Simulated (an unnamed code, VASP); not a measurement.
Two plane-wave programs on Sr3ZrO4

INCAR

```
SYSTEM = Sr3ZrO4
PREC = Accurate
ENCUT = 600
EDIFF = 1E-7
ISMEAR = 0
SIGMA = 0.1
LREAL = .FALSE.
LASPH = .TRUE.
NELM = 120
ALGO = Normal
ISIF = 3
LWAVE = .FALSE.
LCHARG = .FALSE.
GGA = PE
IBRION = 2
NSW = 100
EDIFFG = -0.01
GGA_COMPAT = .FALSE.
NELMIN = 4
```

The input KPOINTS:

```
regular mesh
0
G
  8 8 8
  0 0 0
```

POSCAR

```
Sr3ZrO4
1.0
    5.0184425840      0.0000000000      0.0000000000
    0.0000000000      5.0184425840      0.0000000000
    0.0000000000      0.0000000000      5.0184425840
Sr Zr O
3 1 4
Direct
    0.0000000000      0.0000000000      0.5000000000
    0.0000000000      0.5000000000      0.0000000000
    0.5000000000      0.0000000000      0.0000000000
    0.5000000000      0.5000000000      0.5000000000
    0.0000000000      0.0000000000      0.0000000000
    0.5000000000      0.5000000000      0.0000000000
    0.5000000000      0.0000000000      0.5000000000
    0.0000000000      0.5000000000      0.5000000000
```

Input for the unnamed code:

```yaml
crystal:
  lattice:
    - [5.018442584, 0.0, 0.0]
    - [0.0, 5.018442584, 0.0]
    - [0.0, 0.0, 5.018442584]
  atoms:
    - { symbol: Sr, position: [0.0, 0.0, 0.5] }
    - { symbol: Sr, position: [0.0, 0.5, 0.0] }
    - { symbol: Sr, position: [0.5, 0.0, 0.0] }
    - { symbol: Zr, position: [0.5, 0.5, 0.5] }
    - { symbol: O, position: [0.0, 0.0, 0.0] }
    - { symbol: O, position: [0.5, 0.5, 0.0] }
    - { symbol: O, position: [0.5, 0.0, 0.5] }
    - { symbol: O, position: [0.0, 0.5, 0.5] }
basis:
  ecutwfc: 420
kpoints:
  mp_grid: { grid: [8, 8, 8] }
hamiltonian:
  xc: pbe
scf:
  occupations: { method: gaussian, width: 0.1 }
output:
  forces: true
  stress: true
  eigenvalues: true
  write_density: true
  write_potential: true
  elf: true
  volumetric_format: npy
relax:
  adjacent_minimum: "off"
  f_tol: 0.01
  max_steps: 80
  cell: { stress_tol: 0.05 }
```

Change from the starting cell: species swapped into the Ba3SrO4 type (Pm-3m, No. 221).

Alike in both runs: task relaxation of cell and atoms; functional PBE; k mesh 8 × 8 × 8; occupations gaussian, width 0.1 eV; no spin polarisation.

|  | VASP | unnamed code |
| --- | --- | --- |
| version | VASP 6.6.1 | unnamed code |
| potentials or method | VASP PAW PBE potentials, release 64 (Sr_sv, Zr_sv, O) | scalar-relativistic, plane waves, PAW |
| plane-wave cutoff (eV) | 600 | 420 |
| valence electrons in the cell | 66 | 66 |

The unnamed code gave:

* gap on the k mesh at the Fermi level, each at its own relaxed structure (eV): none
* relaxed volume (Å³/atom): 15.73
* relaxed length of the cell vector where the two differ most in proportion (Å): 5.011

Which values does VASP return?

gap on the k mesh at the Fermi level, each at its own relaxed structure (eV): none; relaxed volume (Å³/atom): 15.80; relaxed length of the cell vector where the two differ most in proportion (Å): 5.018.

A gap of «none» marks a metal or a gap that the smearing closes.

Noted on VASP's run: the relaxation stopped at its first step, so nothing moved.

How long it took:

- unnamed code: 39 s of wall time on 1 thread of an Intel Xeon Platinum 8375C (Ice Lake), started by `dft run input.yaml --threads 1 --pin off --max-ram 2048MiB --backend cpu --events-out ev --progress --plain --runs-dir out`.

Each time is that of a single run on a shared host, so it is rough. The unnamed code's time covers its whole relaxation, of 4 steps. The unnamed code was a development build. These times show the scale of the cost.
